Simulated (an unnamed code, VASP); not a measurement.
Given: the input of a run of the unnamed code on TiTe2.

Contents of input.yaml:

```yaml
crystal:
  lattice:
    - [3.777, 0.0, 0.0]
    - [-1.8885, 3.2709779501, 0.0]
    - [0.0, 0.0, 6.498]
  atoms:
    - { symbol: Te, position: [0.3333333333, 0.6666666667, 0.7372] }
    - { symbol: Te, position: [0.6666666667, 0.3333333333, 0.2628] }
    - { symbol: Ti, position: [0.0, 0.0, 0.0] }
hamiltonian:
  xc: pbesol
  pseudopotentials: { kind: paw }
  dispersion: d3bj
kpoints:
  mp_grid: { grid: [8, 8, 4] }
scf:
  occupations: { method: fermi_dirac, width: 0.05 }
output:
  forces: true
  stress: true
relax:
  f_tol: 0.01
  max_steps: 40
  cell: { stress_tol: 0.05 }
```

Potentials or basis: unnamed-code PAW.

Launch:

```console
$ dft run input.yaml --threads 2 --pin off --max-ram 5632MiB --backend cpu --events-out ev --progress --plain --runs-dir out
```

Translate it to VASP 6.6.1. Potentials there: VASP PAW PBE potentials, release 64 (Te, Ti_sv).

As run (the cutoff follows the program's own potentials):

Contents of INCAR:

```
PREC     = Accurate       # precision mode
ENCUT    = 600            # plane-wave cutoff, eV
EDIFF    = 1E-7           # SCF threshold, eV
ISMEAR   = -1             # smearing method
SIGMA    = 0.05           # smearing width, eV
LREAL    = False          # projectors in reciprocal space
LASPH    = True           # aspherical terms in the spheres
NELM     = 60             # most SCF steps
ALGO     = Normal         # electronic algorithm
ISIF     = 3              # what is computed and relaxed
LWAVE    = False          # write WAVECAR
LCHARG   = False          # write CHGCAR
GGA      = PS             # functional
IVDW     = 12             # dispersion correction
IBRION   = 2              # ionic algorithm
NSW      = 60             # ionic steps
EDIFFG   = -0.01          # ionic threshold
```

File KPOINTS:

```
Automatic mesh
0
Gamma
  8 8 4
```

The input POSCAR:

```
TiTe2
1.0
    3.7770000000      0.0000000000      0.0000000000
   -1.8885000000      3.2709779501      0.0000000000
    0.0000000000      0.0000000000      6.4980000000
Te Ti
2 1
Direct
    0.3333333333      0.6666666667      0.7372000000
    0.6666666667      0.3333333333      0.2628000000
    0.0000000000      0.0000000000      0.0000000000
```

Potentials or basis: VASP PAW PBE potentials, release 64 (Te, Ti_sv).

Run with:

```sh
$ cat potpaw_PBE.64/Te/POTCAR potpaw_PBE.64/Ti_sv/POTCAR > POTCAR
$ mpirun -np 1 vasp_std > vasp.out
```

Both were run:

|  | VASP | unnamed code | unnamed code less VASP |
| --- | --- | --- | --- |
| relaxed volume (Å³/atom) | 23.54 | 23.55 | +0.006 |
| relaxed length of the cell vector where the two differ most in proportion (Å) | 6.199 | 6.200 | +0.0007 |

VASP's potentials were made for PBE, not for PBEsol. VASP's potentials hold 24 valence electrons a cell and the unnamed code's 44, so a difference there can come from the potentials and not from the codes.

Spin-orbit coupling is off throughout. Noted on the unnamed code's run: the plane-wave basis is chosen anew once the cell has moved, so the energies of steps on either side of that aren't comparable.

How long it took:

|  | unnamed code | VASP |
| --- | --- | --- |
| wall time | 10 s | not given |
| run on | 2 threads | 1 core |
| processor | Intel Xeon 6975P-C (Granite Rapids) | Intel Xeon Platinum 8259CL (Skylake/Cascade Lake) |
| launch command | `dft run input.yaml --threads 2 --pin off --max-ram 5632MiB --backend cpu --events-out ev --progress --plain --runs-dir out` | `mpirun -np 1 vasp_std > vasp.out` |

Each run was timed once on a shared host, so it is rough. The unnamed code's time covers its whole relaxation, of 7 steps. The unnamed code was a development build.
